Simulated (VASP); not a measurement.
# GaSi31 (a cell with a defect) in VASP: single point with PBE

Aim: the single point of GaSi31 (a cell with a defect) with PBE.

Everything below comes from runs of VASP 6.6.1. Logs are shortened: lines on timing, memory, paths and dates and some standing lists are left out, and cuts for length are marked.

## (1) The cell of the first run

The cell holds a defect, 32 atoms: a = 9.474 Å, b = 9.474 Å, c = 9.474 Å, α = 109.47°, β = 109.47°, γ = 109.47°.

## (2) Single point, PBE, collinear spin

Input file INCAR:

```
SYSTEM = GaSi31
  PREC = Accurate
  ENCUT = 520
  EDIFF = 1E-6
  ISMEAR = 0
  SIGMA = 0.01
  LREAL = Auto
  LASPH = .True.
  NELM = 150
  ALGO = Normal
  ISIF = 2
  LWAVE = .False.
  LCHARG = .False.
  ISPIN = 2
  MAGMOM = 0.2 0 0 0 0 0 0 0 0 0 0 0 0 0 0 0 0.2 0.2 0 0 0.2 0 0 0 0 0 0 0 0 0 0.2 0
  LORBIT = 11
  GGA = PE
  NBANDS = 94
  KPAR = 2
```

Input file KPOINTS:

```
Automatic mesh
0
Gamma
  2 2 2
  0.5 0.5 0.5
```

Input file POSCAR:

```
GaSi31
1.0
    5.4700937624     -5.4700937624      5.4700937624
   -5.4700937624      5.4700937624      5.4700937624
   -5.4700937624     -5.4700937624     -5.4700937624
Ga Si
1 31
Direct
    0.2526084620     -0.0015280463     -0.0013003267
    0.5026850554     -0.0004258248      0.7501042859
    0.7503808974     -0.0005020402      0.5000386361
   -0.0004342515      0.2501794570     -0.0002960588
    0.2503228572      0.2506572030      0.7491914620
   -0.0004462330     -0.0006775074      0.2505667975
    0.7503761095      0.4996713485     -0.0001337678
    0.5007301632      0.2497687099      0.5008476676
    0.7534532661      0.2497304466      0.2500968362
   -0.0009324499      0.4981801388      0.7487080527
    0.5026468433      0.7497402201     -0.0000594613
    0.2502181105      0.4991854422      0.4995542381
    0.7475866612      0.7476195946      0.7480012314
    0.5007484321      0.5005151558      0.2501518103
   -0.0009089344      0.7483493136      0.4985865335
    0.2503071721      0.7488130527      0.2510171481
    0.2490218222     -0.0006816012      0.2554994622
    0.5056250969      0.0007413151      0.0011028687
    0.7507784536     -0.0007243100      0.7490889568
    0.0020411423      0.2503991553      0.2507777145
    0.2490733497      0.2552474484     -0.0002726538
   -0.0005386184     -0.0006582109      0.5006039640
    0.7493814064      0.4980318663      0.2484163345
    0.5008128133      0.2495198060      0.7513649285
    0.7493758995      0.2480316124      0.4983982708
   -0.0005578437      0.5001917428     -0.0002864740
    0.5008246303      0.7510051278      0.2499130192
    0.2506172936      0.5015045900      0.7498350271
    0.7507460933      0.7487167772     -0.0003449614
    0.4983266435      0.4985230342      0.4988920052
   -0.0068478836      0.7447828549      0.7451977703
    0.2506266719      0.7494766729      0.5018924204
```

Potentials or basis: VASP PAW PBE potentials, release 64 (Ga_d, Si).

Run with:

```sh
$ cat potpaw_PBE.64/Ga_d/POTCAR potpaw_PBE.64/Si/POTCAR > POTCAR
$ mpirun -np 4 vasp_std > vasp.out
```

OUTCAR:

```text
SYSTEM = GaSi31
   PREC = Accurate
   ENCUT = 520
   EDIFF = 1E-6
   ISMEAR = 0
   LREAL = Auto
   LASPH = .True.
   NELM = 150
   ISIF = 2
   ISPIN = 2
   LORBIT = 11
   GGA = PE

 ion  position               nearest neighbor table
   1  0.253  0.998  0.999-  18 2.38  31 2.42  21 2.44  17 2.44
   2  0.503  1.000  0.750-  19 2.35  18 2.37  32 2.37  24 2.37
   3  0.750  0.999  0.500-  22 2.36  19 2.36  27 2.36  25 2.36
   4  1.000  0.250  1.000-  21 2.35  26 2.37  19 2.37  20 2.37
   5  0.250  0.251  0.749-  21 2.36  24 2.37  22 2.37  28 2.37
   6  1.000  0.999  0.251-  17 2.35  22 2.37  29 2.37  20 2.37
[... 24 lines left out ...]
  31  0.993  0.745  0.745-  13 2.34  10 2.37  15 2.37   1 2.42
  32  0.251  0.749  0.502-  12 2.36  15 2.37   2 2.37  16 2.37

  LATTYP: Found a body centered cubic cell.
 ALAT       =    10.9401875248

  Lattice vectors:

 A1 = (   5.4700937624,  -5.4700937624,   5.4700937624)
 A2 = (  -5.4700937624,   5.4700937624,   5.4700937624)
 A3 = (  -5.4700937624,  -5.4700937624,  -5.4700937624)

Analysis of symmetry for initial positions (statically):
=====================================================================
 Subroutine PRICEL returns:
 Original cell was already a primitive cell.

 Routine SETGRP: Setting up the symmetry group for a
 body centered cubic supercell.

 Subroutine GETGRP returns: Found  1 space group operations
 (whereof  1 operations were pure point group operations)
 out of a pool of 48 trial point group operations.

The static configuration has the point symmetry C_1 .

Analysis of symmetry for dynamics (positions and initial velocities):
=====================================================================
 Subroutine PRICEL returns:
 Original cell was already a primitive cell.

 Routine SETGRP: Setting up the symmetry group for a
 body centered cubic supercell.

 Subroutine GETGRP returns: Found  1 space group operations
 (whereof  1 operations were pure point group operations)
 out of a pool of 48 trial point group operations.

The dynamic configuration has the point symmetry C_1 .

Analysis of structural, dynamic, and magnetic symmetry:
=====================================================================
 Subroutine PRICEL returns:
 Original cell was already a primitive cell.

 Routine SETGRP: Setting up the symmetry group for a
 body centered cubic supercell.

 Subroutine GETGRP returns: Found  1 space group operations
 (whereof  1 operations were pure point group operations)
 out of a pool of 48 trial point group operations.

The overall configuration has the point symmetry C_1 .

 Subroutine INISYM returns: Found  1 space group operations
 (whereof  1 operations are pure point group operations),
 and found     1 'primitive' translations

----------------------------------------------------------------------------------------

                                     Primitive cell

  volume of cell :     654.7030

  direct lattice vectors                    reciprocal lattice vectors
     5.470093762 -5.470093762  5.470093762     0.000000000 -0.091406111  0.091406111
    -5.470093762  5.470093762  5.470093762    -0.091406111  0.000000000  0.091406111
    -5.470093762 -5.470093762 -5.470093762    -0.091406111 -0.091406111  0.000000000

  length of vectors
     9.474480319  9.474480319  9.474480319     0.129267762  0.129267762  0.129267762

  position of ions in fractional coordinates (direct lattice)
     0.252608462  0.998471954  0.998699673
     0.502685055  0.999574175  0.750104286
     0.750380897  0.999497960  0.500038636
     0.999565748  0.250179457  0.999703941
     0.250322857  0.250657203  0.749191462
     0.999553767  0.999322493  0.250566797
[... 24 lines left out ...]
     0.993152116  0.744782855  0.745197770
     0.250626672  0.749476673  0.501892420

  ion indices of the primitive-cell ions
   primitive index   ion index
                 1           1
                 2           2
                 3           3
                 4           4
                 5           5
                 6           6
[... 24 lines left out ...]
                31          31
                32          32

----------------------------------------------------------------------------------------

 KPOINTS: Automatic mesh

[... 34 lines left out ...]
   NGX,Y,Z   is equivalent  to a cutoff of  12.28, 12.28, 12.28 a.u.
   NGXF,Y,Z  is equivalent  to a cutoff of  24.57, 24.57, 24.57 a.u.
 SYSTEM =  GaSi31
   PREC   = accura    normal or accurate (medium, high low for compatibility)
   ISTART =      0    job   : 0-new  1-cont  2-samecut
   ICHARG =      2    charge: 1-file 2-atom 10-const
   ISPIN  =      2    spin polarized calculation?
   LNONCOLLINEAR =      F non collinear calculations
   LSORBIT =      F    spin-orbit coupling
   LASPH  =      T    aspherical Exc in radial PAW
   ENCUT  =  520.0 eV  38.22 Ry    6.18 a.u.  17.62 17.62 17.62*2*pi/ulx,y,z
   NELM   =    150;   NELMIN=  2; NELMDL= -5     # of ELM steps
   EDIFF  = 0.1E-05   stopping-criterion for ELM
   LREAL  =      T    real-space projection
   EDIFFG = 0.1E-04   stopping-criterion for IOM
   NSW    =      0    number of steps for IOM
   IBRION =     -1    ionic relax: 0-MD 1-quasi-New 2-CG
   NFREE  =      0    steps in history (QN), initial steepest desc. (CG)
   ISIF   =      2    stress and relaxation
   ISYM   =      2    0-nonsym 1-usesym 2-fastsym
   POTIM  = 0.5000    time-step for ionic-motion
   TEBEG  =    0.0;   TEEND  =   0.0 temperature during run
   PSTRESS=    0.0 pullay stress
   NELECT =     137.0000    total number of electrons
   NUPDOWN=      -1.0000    fix difference up-down
   EMIN   =  10.00;   EMAX   =-10.00  energy-range for DOS
   EFERMI =   0.00;   METHOD = LEGACY
   ISMEAR =     0;   SIGMA  =   0.01  broadening in eV -4-tet -1-fermi 0-gaus
   EFERMI_NEDOS =   21; number of points for ismear=-14 and -15
   IALGO  =     38    algorithm
   IMIX   =      4    mixing-type and parameters
     AMIX     =   0.40;   BMIX     =  1.00
     AMIX_MAG =   1.60;   BMIX_MAG =  1.00
  volume/ion in A,a.u.               =      20.46       138.07
  Fermi-wavevector in a.u.,A,eV,Ry     =   0.971927  1.836675 12.852632  0.944642
  Thomas-Fermi vector in A             =   2.102184
   LORBIT       =     11    0 simple, 1 ext, 2 COOP (PROOUT), +10 PAW based schemes
   GGA     = PE    functional components
   LHFCALC =     F    Hartree Fock is set to
   AEXX    =    0.0000 exact exchange contribution
   IVDW    =     0    specifies the selected vdW correction
   LEPSILON=     F    determine dielectric tensor
   LRPA    =     F    only Hartree local field effects (RPA)
 spin polarized calculation
 Gauss-broadening in eV      SIGMA  =   0.01
  energy-cutoff  :      520.00
  volume of cell :      654.70
 maximum number of plane-waves:     17628
 NGX is ok and might be reduce to    70

 number of electron     137.0000008 magnetization       0.0032721

 number of electron     137.0000008 magnetization      -0.0002397

 Free energy of the ion-electron system (eV)
  ---------------------------------------------------
  ext. energy  EPLUGINS =         0.00000000
  ---------------------------------------------------
  free energy    TOTEN  =      -169.99243353 eV

  energy without entropy =     -169.99236283  energy(sigma->0) =     -169.99239818

 E-fermi :   5.1587     XC(G=0):  -9.3559

 val. band max:        5.1395018767   @ k =   0.2500   0.2500   0.2500
 cond. band min:       5.1779105590   @ k =   0.2500   0.2500   0.2500
 fundamental gap:      0.0384086823
 Fermi energy:         5.1587063234

 spin component 1

 k-point     1 :       0.2500    0.2500    0.2500
  band No.  band energies     occupation
      1      -8.7191      1.00000
      2      -8.7121      1.00000
      3      -8.6957      1.00000
      4      -8.6461      1.00000
      5      -8.6397      1.00000
      6      -5.5042      1.00000
[... 321 lines left out ...]
     79       7.9711      0.00000
     80       7.9872      0.00000
 Fermi energy:         5.1587063234

 spin component 2

 k-point     1 :       0.2500    0.2500    0.2500
  band No.  band energies     occupation
      1      -8.7191      1.00000
      2      -8.7122      1.00000
      3      -8.6957      1.00000
      4      -8.6461      1.00000
      5      -8.6398      1.00000
      6      -5.5042      1.00000
[... 321 lines left out ...]
     79       7.9711      0.00000
     80       7.9872      0.00000
 [bands above 80 left out]

------------------------ aborting loop because EDIFF is reached ----------------------------------------

  FORCE on cell =-STRESS in cart. coord.  units (eV):
  Direction    XX          YY          ZZ          XY          YZ          ZX
  --------------------------------------------------------------------------------------
  -------------------------------------------------------------------------------------
  Total        1.5357998      2.3707553      2.3719272     -0.8635458     -1.5459926      0.8446351
  in kB        3.7583818      5.8016698      5.8045376     -2.1132539     -3.7833253      2.0669759
  external PRESSURE =       5.1215297 kB  Pullay stress =       0.0000000 kB

 VOLUME and BASIS-vectors are now :
 -----------------------------------------------------------------------------
  energy-cutoff  :      520.00
  volume of cell :      654.70
      direct lattice vectors                 reciprocal lattice vectors
     5.470093762 -5.470093762  5.470093762     0.000000000 -0.091406111  0.091406111
    -5.470093762  5.470093762  5.470093762    -0.091406111  0.000000000  0.091406111
    -5.470093762 -5.470093762 -5.470093762    -0.091406111 -0.091406111  0.000000000

 POSITION                                       TOTAL-FORCE (eV/Angst)
 -----------------------------------------------------------------------------------
     -9.54292     -1.38304      1.38055        -0.016038     -0.001090     -0.006836
     -6.82117     -1.38511      4.11436        -0.004866     -0.000218     -0.004103
     -4.09795     -1.37256      6.83674         0.000315     -0.000934      0.000719
     -1.36926     -9.56769      1.36775        -0.004438      0.002161      0.003196
     -4.09998     -4.09632     -1.35774        -0.001282     -0.001439     -0.001332
     -1.36936     -1.37189      9.56342        -0.003469     -0.003035     -0.001450
[... 24 lines left out ...]
     -2.71770     -5.43490      5.43037         0.020852      0.005617     -0.001785
     -5.47415     -0.01664      2.72526         0.003568     -0.001042      0.001275
 -----------------------------------------------------------------------------------
    total drift:                               -0.006167      0.003241      0.008788

  FREE ENERGIE OF THE ION-ELECTRON SYSTEM (eV)
  ---------------------------------------------------
  free  energy   TOTEN  =      -169.9924335303 eV

  energy  without entropy=     -169.9923628284  energy(sigma->0) =     -169.99239818

 total charge

# of ion       s       p       d       tot
------------------------------------------
    1        0.910   0.899   9.960  11.769
    2        0.752   0.927   0.000   1.679
    3        0.752   0.933   0.000   1.685
    4        0.752   0.928   0.000   1.680
    5        0.753   0.921   0.000   1.675
    6        0.752   0.928   0.000   1.680
[... 24 lines left out ...]
   31        0.761   0.920   0.000   1.681
   32        0.753   0.924   0.000   1.677
--------------------------------------------------
tot         24.267  29.613   9.960  63.840

 magnetization (x)

# of ion       s       p       d       tot
------------------------------------------
    1        0.000  -0.000  -0.000  -0.000
    2        0.000   0.000   0.000   0.000
    3       -0.000   0.000   0.000   0.000
    4        0.000   0.000   0.000   0.000
    5        0.000   0.000   0.000   0.000
    6        0.000   0.000   0.000   0.000
[... 24 lines left out ...]
   31       -0.000  -0.000   0.000  -0.000
   32        0.000   0.000   0.000   0.000
--------------------------------------------------
tot          0.000  -0.000  -0.000  -0.000
```

Run time: 6.4 min. Hardware: 4 MPI ranks of Intel Xeon Platinum 8259CL at 2.50GHz (Skylake/Cascade Lake), shared host; peak memory 0.65 GiB.

What came out:

```
Free energy                                           : -169.9924 eV
Pressure                                              : 0.5 GPa
Largest force                                         : 0.024 eV/Å
Net moment                                            : 0.00 μB per cell
Valence electrons inside the program's atomic spheres : Ga 11.77; Si 1.68, 1.69 (each value once)
```

Forces on the atoms (eV/Å):
```
Ga  -0.016 -0.001 -0.007
Si  -0.005  0.000 -0.004
Si   0.000 -0.001  0.001
Si  -0.004  0.002  0.003
Si  -0.001 -0.001 -0.001
Si  -0.003 -0.003 -0.001
Si   0.000  0.000  0.000
Si  -0.003 -0.002 -0.006
Si  -0.009  0.003 -0.004
Si  -0.005  0.000  0.004
Si  -0.005  0.003 -0.001
Si  -0.006  0.000  0.001
Si  -0.009 -0.002  0.002
Si  -0.005  0.003  0.002
Si  -0.005 -0.005 -0.004
Si  -0.002  0.001  0.002
Si   0.002 -0.001  0.003
Si   0.024 -0.004  0.005
Si   0.002  0.001  0.000
Si   0.007 -0.001  0.000
Si   0.002  0.001  0.000
Si   0.000  0.003  0.003
Si   0.002  0.000  0.001
Si   0.001  0.001  0.002
Si   0.004  0.001  0.000
Si  -0.001  0.000 -0.003
Si   0.000  0.000  0.000
Si   0.002 -0.002 -0.001
Si   0.002  0.001  0.001
Si   0.007  0.000  0.002
Si   0.021  0.006 -0.002
Si   0.004 -0.001  0.001
```

Caveat: the k points lie up to 0.41 Å⁻¹ apart.
